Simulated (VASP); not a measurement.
# Mg4S (F-43m) in VASP: single point with PBE

Aim: the single point of Mg4S with PBE.

All numbers are computed with VASP 6.6.1; they aren't measurements. Logs are shortened: lines on timing, memory, paths and dates and some standing lists are left out, and cuts for length are marked.

**1. The cell of the first run**

It takes space group F-43m (No. 216, cubic). Conventional cell: a = 10.241 Å, b = 10.241 Å, c = 10.241 Å, α = 90.00°, β = 90.00°, γ = 90.00°. Mg (site symmetry 2mm) has 1 S at 2.49 Å and 1 Mg at 2.63 Å within 3.3 Å. Within 4.8 Å of Mg (site symmetry -43m) lie 16 Mg at 3.62 to 4.43 Å and 4 S at 4.43 Å. Within 3.5 Å of Mg (site symmetry -43m) lie 6 Mg at 2.63 Å. S (site symmetry -43m) has 6 Mg at 2.49 Å within 3.3 Å. S (site symmetry -43m) has 16 Mg at 3.62 to 4.43 Å and 4 S at 4.43 Å within 4.8 Å.

The cell was generated, and may not be a known phase.

**2. Single point, PBE**

INCAR reads:

```
SYSTEM = Mg4S
PREC = Accurate
ENCUT = 600
EDIFF = 1E-6
ISMEAR = 0
SIGMA = 0.2
LREAL = .False.
LASPH = .True.
NELM = 120
ALGO = Normal
ISIF = 2
LWAVE = .False.
LCHARG = .False.
GGA = PE
NBANDS = 25
GGA_COMPAT = .False.
```

KPOINTS reads:

```
regular mesh
0
Gamma
  3 3 3
  0 0 0
```

POSCAR reads:

```
Mg4S
1.0
    0.0000000000      5.1204467863      5.1204467863
    5.1204467863      0.0000000000      5.1204467863
    5.1204467863      5.1204467863      0.0000000000
Mg S
8 2
Direct
    0.5068136964      0.9931863036      0.9931863036
    0.9931863036      0.5068136964      0.5068136964
    0.9931863036      0.5068136964      0.9931863036
    0.5068136964      0.9931863036      0.5068136964
    0.9931863036      0.9931863036      0.5068136964
    0.5068136964      0.5068136964      0.9931863036
    0.0000000000      0.0000000000      0.0000000000
    0.2500000000      0.2500000000      0.2500000000
    0.7500000000      0.7500000000      0.7500000000
    0.5000000000      0.5000000000      0.5000000000
```

Potentials or basis: VASP PAW PBE potentials, release 64 (Mg, S).

On the command line:

```console
cat potpaw_PBE.64/Mg/POTCAR potpaw_PBE.64/S/POTCAR > POTCAR
mpirun -np 1 vasp_std > vasp.out
```

OUTCAR:

```text
SYSTEM = Mg4S
   PREC = Accurate
   ENCUT = 600
   EDIFF = 1E-6
   ISMEAR = 0
   LREAL = .False.
   LASPH = .True.
   NELM = 120
   ISIF = 2
   GGA = PE

 ion  position               nearest neighbor table
   1  0.507  0.993  0.993-   9 2.49   8 2.63   5 3.52   6 3.52   3 3.52   4 3.52   7 3.62   7 3.62

   2  0.993  0.507  0.507-   9 2.49   8 2.63   5 3.52   6 3.52   3 3.52   4 3.52   7 3.62   7 3.62

   3  0.993  0.507  0.993-   9 2.49   8 2.63   5 3.52   6 3.52   1 3.52   2 3.52   7 3.62   7 3.62

   4  0.507  0.993  0.507-   9 2.49   8 2.63   5 3.52   6 3.52   1 3.52   2 3.52   7 3.62   7 3.62

   5  0.993  0.993  0.507-   9 2.49   8 2.63   3 3.52   4 3.52   1 3.52   2 3.52   7 3.62   7 3.62

   6  0.507  0.507  0.993-   9 2.49   8 2.63   3 3.52   4 3.52   1 3.52   2 3.52   7 3.62   7 3.62

   7  0.000  0.000  0.000-   1 3.62   4 3.62   6 3.62   2 3.62   3 3.62   6 3.62   2 3.62   4 3.62
                             5 3.62   1 3.62   3 3.62   5 3.62
   8  0.250  0.250  0.250-   1 2.63   2 2.63   3 2.63   4 2.63   5 2.63   6 2.63
   9  0.750  0.750  0.750-   1 2.49   2 2.49   3 2.49   4 2.49   5 2.49   6 2.49
  10  0.500  0.500  0.500-

  LATTYP: Found a face centered cubic cell.
 ALAT       =    10.2408935726

  Lattice vectors:

 A1 = (   0.0000000000,   5.1204467863,   5.1204467863)
 A2 = (   5.1204467863,   0.0000000000,   5.1204467863)
 A3 = (   5.1204467863,   5.1204467863,   0.0000000000)

Analysis of symmetry for initial positions (statically):
=====================================================================
 Subroutine PRICEL returns:
 Original cell was already a primitive cell.

 Routine SETGRP: Setting up the symmetry group for a
 face centered cubic supercell.

 Subroutine GETGRP returns: Found 24 space group operations
 (whereof 24 operations were pure point group operations)
 out of a pool of 48 trial point group operations.

The static configuration has the point symmetry T_d .

Analysis of symmetry for dynamics (positions and initial velocities):
=====================================================================
 Subroutine PRICEL returns:
 Original cell was already a primitive cell.

 Routine SETGRP: Setting up the symmetry group for a
 face centered cubic supercell.

 Subroutine GETGRP returns: Found 24 space group operations
 (whereof 24 operations were pure point group operations)
 out of a pool of 48 trial point group operations.

The dynamic configuration has the point symmetry T_d .

 Subroutine INISYM returns: Found 24 space group operations
 (whereof 24 operations are pure point group operations),
 and found     1 'primitive' translations

----------------------------------------------------------------------------------------

                                     Primitive cell

  volume of cell :     268.5057

  direct lattice vectors                    reciprocal lattice vectors
     0.000000000  5.120446786  5.120446786    -0.097647729  0.097647729  0.097647729
     5.120446786  0.000000000  5.120446786     0.097647729 -0.097647729  0.097647729
     5.120446786  5.120446786  0.000000000     0.097647729  0.097647729 -0.097647729

  length of vectors
     7.241405291  7.241405291  7.241405291     0.169130828  0.169130828  0.169130828

  position of ions in fractional coordinates (direct lattice)
     0.506813696  0.993186304  0.993186304
     0.993186304  0.506813696  0.506813696
     0.993186304  0.506813696  0.993186304
     0.506813696  0.993186304  0.506813696
     0.993186304  0.993186304  0.506813696
     0.506813696  0.506813696  0.993186304
     0.000000000  0.000000000  0.000000000
     0.250000000  0.250000000  0.250000000
     0.750000000  0.750000000  0.750000000
     0.500000000  0.500000000  0.500000000

  ion indices of the primitive-cell ions
   primitive index   ion index
                 1           1
                 2           2
                 3           3
                 4           4
                 5           5
                 6           6
                 7           7
                 8           8
                 9           9
                10          10

----------------------------------------------------------------------------------------

 KPOINTS: regular mesh

Automatic generation of k-mesh.
 Grid dimensions read from file:
 generate k-points for:    3    3    3

 Generating k-lattice:

  Cartesian coordinates                     Fractional coordinates (reciprocal lattice)
    -0.032549243  0.032549243  0.032549243     0.333333333  0.000000000  0.000000000
     0.032549243 -0.032549243  0.032549243     0.000000000  0.333333333  0.000000000
     0.032549243  0.032549243 -0.032549243     0.000000000  0.000000000  0.333333333

  Length of vectors
     0.056376943  0.056376943  0.056376943

  Shift w.r.t. Gamma in fractional coordinates (k-lattice)
     0.000000000  0.000000000  0.000000000

 Subroutine IBZKPT returns following result:
 ===========================================

 Found      4 irreducible k-points:

 Following reciprocal coordinates:
            Coordinates               Weight
  0.000000  0.000000  0.000000      1.000000
  0.333333  0.000000  0.000000      8.000000
  0.333333  0.333333  0.000000      6.000000
 -0.333333  0.333333  0.000000     12.000000
   k-points           NKPTS =      4   k-points in BZ     NKDIM =      4   number of bands    NBANDS=     25
   number of dos      NEDOS =    301   number of ions     NIONS =     10
   total plane-waves  NPLWV = 216000
   dimension x,y,z NGX =    60 NGY =   60 NGZ =   60
   dimension x,y,z NGXF=   120 NGYF=  120 NGZF=  120
   ions per type =               8   2
   NGX,Y,Z   is equivalent  to a cutoff of  13.77, 13.77, 13.77 a.u.
   NGXF,Y,Z  is equivalent  to a cutoff of  27.55, 27.55, 27.55 a.u.
 SYSTEM =  Mg4S
   PREC   = accura    normal or accurate (medium, high low for compatibility)
   ISTART =      0    job   : 0-new  1-cont  2-samecut
   ICHARG =      2    charge: 1-file 2-atom 10-const
   ISPIN  =      1    spin polarized calculation?
   LNONCOLLINEAR =      F non collinear calculations
   LSORBIT =      F    spin-orbit coupling
   LASPH  =      T    aspherical Exc in radial PAW
   ENCUT  =  600.0 eV  44.10 Ry    6.64 a.u.  14.46 14.46 14.46*2*pi/ulx,y,z
   NELM   =    120;   NELMIN=  2; NELMDL= -5     # of ELM steps
   EDIFF  = 0.1E-05   stopping-criterion for ELM
   LREAL  =      F    real-space projection
   EDIFFG = 0.1E-04   stopping-criterion for IOM
   NSW    =      0    number of steps for IOM
   IBRION =     -1    ionic relax: 0-MD 1-quasi-New 2-CG
   NFREE  =      0    steps in history (QN), initial steepest desc. (CG)
   ISIF   =      2    stress and relaxation
   ISYM   =      2    0-nonsym 1-usesym 2-fastsym
   POTIM  = 0.5000    time-step for ionic-motion
   TEBEG  =    0.0;   TEEND  =   0.0 temperature during run
   PSTRESS=    0.0 pullay stress
   NELECT =      28.0000    total number of electrons
   NUPDOWN=      -1.0000    fix difference up-down
   EMIN   =  10.00;   EMAX   =-10.00  energy-range for DOS
   EFERMI =   0.00;   METHOD = LEGACY
   ISMEAR =     0;   SIGMA  =   0.20  broadening in eV -4-tet -1-fermi 0-gaus
   EFERMI_NEDOS =   21; number of points for ismear=-14 and -15
   IALGO  =     38    algorithm
   IMIX   =      4    mixing-type and parameters
     AMIX     =   0.40;   BMIX     =  1.00
     AMIX_MAG =   1.60;   BMIX_MAG =  1.00
  volume/ion in A,a.u.               =      26.85       181.20
  Fermi-wavevector in a.u.,A,eV,Ry     =   0.770566  1.456158  8.078751  0.593771
  Thomas-Fermi vector in A             =   1.871797
   LORBIT       =      0    0 simple, 1 ext, 2 COOP (PROOUT), +10 PAW based schemes
   GGA     = PE    functional components
   LHFCALC =     F    Hartree Fock is set to
   AEXX    =    0.0000 exact exchange contribution
   IVDW    =     0    specifies the selected vdW correction
   LEPSILON=     F    determine dielectric tensor
   LRPA    =     F    only Hartree local field effects (RPA)
 non-spin polarized calculation
 Gauss-broadening in eV      SIGMA  =   0.20
  energy-cutoff  :      600.00
  volume of cell :      268.51
 maximum number of plane-waves:      9004
 NGX is ok and might be reduce to    60

 number of electron      28.0000002 magnetization

 Free energy of the ion-electron system (eV)
  ---------------------------------------------------
  ext. energy  EPLUGINS =         0.00000000
  ---------------------------------------------------
  free energy    TOTEN  =       -18.45309966 eV

  energy without entropy =      -18.30502056  energy(sigma->0) =      -18.37906011

 E-fermi :   2.2836     XC(G=0):  -7.9956

 val. band max:        2.2579145066   @ k =   0.3333   0.0000   0.0000
 cond. band min:       2.3126541978   @ k =   0.0000   0.0000   0.0000
 fundamental gap:      0.0547396912
 Fermi energy:         2.2835968369

 k-point     1 :       0.0000    0.0000    0.0000
  band No.  band energies     occupation
      1     -12.6502      2.00000
      2      -9.0678      2.00000
      3      -3.7442      2.00000
      4      -3.7442      2.00000
      5      -3.7442      2.00000
      6      -3.0039      2.00000
      7      -0.2400      2.00000
      8      -0.2400      2.00000
      9      -0.2400      2.00000
     10       0.5057      2.00000
     11       0.6347      2.00000
     12       0.6347      2.00000
     13       0.6347      2.00000
     14       2.0763      1.85736
     15       2.0763      1.85736
     16       2.3127      0.83721
     17       2.3127      0.83721
     18       2.3127      0.83721
     19       3.7613      0.00000
     20       5.4504      0.00000
     21       5.4504      0.00000
     22       5.4504      0.00000
     23       6.3089      0.00000
     24       6.3089      0.00000
     25       6.3089      0.00000

 k-point     2 :       0.3333    0.0000    0.0000
  band No.  band energies     occupation
      1     -12.6473      2.00000
      2      -9.0682      2.00000
      3      -3.9883      2.00000
      4      -3.7604      2.00000
      5      -3.7604      2.00000
      6      -2.4947      2.00000
      7      -1.0945      2.00000
      8      -0.3873      2.00000
      9      -0.3873      2.00000
     10       0.5044      2.00000
     11       0.6654      2.00000
     12       0.6654      2.00000
     13       1.2048      2.00000
     14       2.2579      1.14410
     15       2.2579      1.14410
     16       2.9156      0.00001
     17       3.2605      0.00000
     18       3.2605      0.00000
     19       3.9060      0.00000
     20       4.7348      0.00000
     21       4.7348      0.00000
     22       5.0702      0.00000
     23       5.1507      0.00000
     24       5.1507      0.00000
     25       6.0462      0.00000

 k-point     3 :       0.3333    0.3333    0.0000
  band No.  band energies     occupation
      1     -12.6464      2.00000
      2      -9.0683      2.00000
      3      -3.8907      2.00000
      4      -3.8128      2.00000
      5      -3.8128      2.00000
      6      -2.6384      2.00000
      7      -0.9112      2.00000
      8      -0.4164      2.00000
      9      -0.4164      2.00000
     10       0.1594      2.00000
     11       0.9299      2.00000
     12       1.2086      2.00000
     13       1.2086      2.00000
     14       1.9232      1.98917
     15       2.5986      0.02593
     16       2.7856      0.00039
     17       2.7856      0.00039
     18       3.3526      0.00000
     19       4.7369      0.00000
     20       4.7369      0.00000
     21       4.7438      0.00000
     22       4.8433      0.00000
     23       5.4192      0.00000
     24       5.4192      0.00000
     25       5.4654      0.00000

 k-point     4 :      -0.3333    0.3333    0.0000
  band No.  band energies     occupation
      1     -12.6454      2.00000
      2      -9.0684      2.00000
      3      -3.9867      2.00000
      4      -3.8246      2.00000
      5      -3.7956      2.00000
      6      -2.3560      2.00000
      7      -1.3434      2.00000
      8      -0.4300      2.00000
      9      -0.4087      2.00000
     10       0.3358      2.00000
     11       0.7047      2.00000
     12       0.8510      2.00000
     13       1.9803      1.96804
     14       2.2155      1.36961
     15       2.5116      0.10696
     16       2.7016      0.00312
     17       3.3008      0.00000
     18       3.8116      0.00000
     19       4.1726      0.00000
     20       4.4424      0.00000
     21       4.5552      0.00000
     22       4.9540      0.00000
     23       5.0429      0.00000
     24       5.4835      0.00000
     25       5.7956      0.00000

------------------------ aborting loop because EDIFF is reached ----------------------------------------

  FORCE on cell =-STRESS in cart. coord.  units (eV):
  Direction    XX          YY          ZZ          XY          YZ          ZX
  --------------------------------------------------------------------------------------
  -------------------------------------------------------------------------------------
  Total        0.1593184      0.1593184      0.1593184      0.0000000      0.0000000      0.0000000
  in kB        0.9506551      0.9506551      0.9506551      0.0000000      0.0000000      0.0000000
  external PRESSURE =       0.9506551 kB  Pullay stress =       0.0000000 kB

 VOLUME and BASIS-vectors are now :
 -----------------------------------------------------------------------------
  energy-cutoff  :      600.00
  volume of cell :      268.51
      direct lattice vectors                 reciprocal lattice vectors
     0.000000000  5.120446786  5.120446786    -0.097647729  0.097647729  0.097647729
     5.120446786  0.000000000  5.120446786     0.097647729 -0.097647729  0.097647729
     5.120446786  5.120446786  0.000000000     0.097647729  0.097647729 -0.097647729

 POSITION                                       TOTAL-FORCE (eV/Angst)
 -----------------------------------------------------------------------------------
     10.17112      7.68067      7.68067         0.068649      0.000000     -0.000000
      5.19023      7.68067      7.68067        -0.068649      0.000000     -0.000000
      7.68067     10.17112      7.68067        -0.000000      0.068649     -0.000000
      7.68067      5.19023      7.68067        -0.000000     -0.068649     -0.000000
      7.68067      7.68067     10.17112        -0.000000      0.000000      0.068649
      7.68067      7.68067      5.19023        -0.000000      0.000000     -0.068649
      0.00000      0.00000      0.00000        -0.000000     -0.000000     -0.000000
      2.56022      2.56022      2.56022        -0.000000      0.000000     -0.000000
      7.68067      7.68067      7.68067        -0.000000      0.000000     -0.000000
      5.12045      5.12045      5.12045        -0.000000     -0.000000     -0.000000
 -----------------------------------------------------------------------------------
    total drift:                               -0.000000     -0.000000     -0.000000

  FREE ENERGIE OF THE ION-ELECTRON SYSTEM (eV)
  ---------------------------------------------------
  free  energy   TOTEN  =       -18.4530996564 eV

  energy  without entropy=      -18.3050205628  energy(sigma->0) =      -18.37906011
```

It used 80 s of CPU time on 1 thread of Intel(R) Xeon(R) Processor (Emerald Rapids), with other jobs on the host.

What came out:

* Free energy: -18.4531 eV
* Pressure: 0.1 GPa
* Largest force: 0.069 eV/Å
* Band gap on the k mesh: zero (bands 14 and 15 overlap by 0.18 eV)

Forces in eV/Å, atoms in the order of the input:
```
Mg   0.069  0.000  0.000
Mg  -0.069  0.000  0.000
Mg   0.000  0.069  0.000
Mg   0.000 -0.069  0.000
Mg   0.000  0.000  0.069
Mg   0.000  0.000 -0.069
Mg   0.000  0.000  0.000
Mg   0.000  0.000  0.000
S    0.000  0.000  0.000
S    0.000  0.000  0.000
```

Levels at points of the mesh, in eV from the Fermi level:
```
           k point  band 12  band 13  band 14  band 15  band 16  band 17
(0.00, 0.00, 0.00)    -1.65    -1.65    -0.21    -0.21     0.03     0.03
```

Caveat: semilocal functionals underestimate gaps, and a narrow one can read as zero.

The gap in the log of VASP goes by the Fermi energy; the results here count the filled bands.